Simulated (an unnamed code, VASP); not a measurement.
# Mg2BeS3: VASP beside the unnamed code

File INCAR:

```
PREC     = Accurate       # precision mode
ENCUT    = 600            # plane-wave cutoff, eV
EDIFF    = 1E-7           # SCF threshold, eV
ISMEAR   = 0              # smearing method
SIGMA    = 0.1            # smearing width, eV
LREAL    = False          # projectors in reciprocal space
LASPH    = True           # aspherical terms in the spheres
NELM     = 120            # most SCF steps
ALGO     = Normal         # electronic algorithm
ISIF     = 3              # what is computed and relaxed
LWAVE    = False          # write WAVECAR
LCHARG   = False          # write CHGCAR
GGA      = PE             # functional
IBRION   = 2              # ionic algorithm
NSW      = 90             # ionic steps
EDIFFG   = -0.04          # ionic threshold
GGA_COMPAT= False        
NELMIN   = 4
```

Contents of KPOINTS:

```
Automatic mesh
0
Gamma
  6 6 2
```

Contents of POSCAR:

```
Mg2BeS3
1.0
    4.8107728936      0.0000000000      0.0000000000
   -2.4053864468      4.1662515377      0.0000000000
    0.0000000000      0.0000000000      8.6433489853
Mg Be S
2 1 3
Direct
    0.3333333333      0.6666666667      0.5000000000
    0.6666666667      0.3333333333      0.5000000000
    0.0000000000      0.0000000000      0.0000000000
    0.0000000000      0.0000000000      0.2189324628
    0.0000000000      0.0000000000      0.7810675372
    0.0000000000      0.0000000000      0.5000000000
```

Input for the unnamed code:

```yaml
crystal:
  lattice:
    - [4.8107728936, 0.0, 0.0]
    - [-2.4053864468, 4.1662515377, 0.0]
    - [0.0, 0.0, 8.6433489853]
  atoms:
    - { symbol: Mg, position: [0.3333333333, 0.6666666667, 0.5] }
    - { symbol: Mg, position: [0.6666666667, 0.3333333333, 0.5] }
    - { symbol: Be, position: [0.0, 0.0, 0.0] }
    - { symbol: S, position: [0.0, 0.0, 0.2189324628] }
    - { symbol: S, position: [0.0, 0.0, 0.7810675372] }
    - { symbol: S, position: [0.0, 0.0, 0.5] }
basis:
  ecutwfc: 420
kpoints:
  mp_grid: { grid: [6, 6, 2] }
hamiltonian:
  xc: pbe
scf:
  occupations: { method: gaussian, width: 0.1 }
  lower_state_search: "off"
output:
  forces: true
  stress: true
  eigenvalues: true
relax:
  adjacent_minimum: "off"
  f_tol: 0.04
  max_steps: 70
  cell: { stress_tol: 0.4 }
```

Alike in both runs: task relaxation of cell and atoms; functional PBE; k mesh 6 × 6 × 2; occupations gaussian, width 0.1 eV; no spin polarisation.

|  | VASP | unnamed code |
| --- | --- | --- |
| version | VASP 6.6.1 | unnamed code |
| potentials or method | VASP PAW PBE potentials, release 64 (Mg, Be, S) | scalar-relativistic, plane waves, PAW |
| plane-wave cutoff (eV) | 600 | 420 |
| valence electrons in the cell | 24 | 40 |

|  | VASP | unnamed code | unnamed code less VASP |
| --- | --- | --- | --- |
| gap on the k mesh at the Fermi level, each at its own relaxed structure (eV) | none | none | - |
| relaxed volume (Å³/atom) | 29.55 | 29.66 | +0.113 |
| relaxed length of the cell vector where the two differ most in proportion (Å) | 4.953 | 4.961 | +0.0076 |

A gap of «none» marks a metal or a gap that the smearing closes. VASP's potentials hold 24 valence electrons a cell and the unnamed code's 40, so a difference there can come from the potentials and not from the codes.

The k mesh is coarse, so the values compare programs but aren't converged.

Cost of the runs:

- unnamed code: 18 s of wall time on 1 thread of an Arm Neoverse V1, started by `dft run input.yaml --threads 1 --pin off --max-ram 2560MiB --backend cpu --events-out ev --progress --plain --runs-dir out`.

Each time is that of a single run on a host shared with other jobs, which can slow it. The unnamed code's time covers its whole relaxation, of 5 steps. The unnamed code was a development build. These times show the scale of the cost.
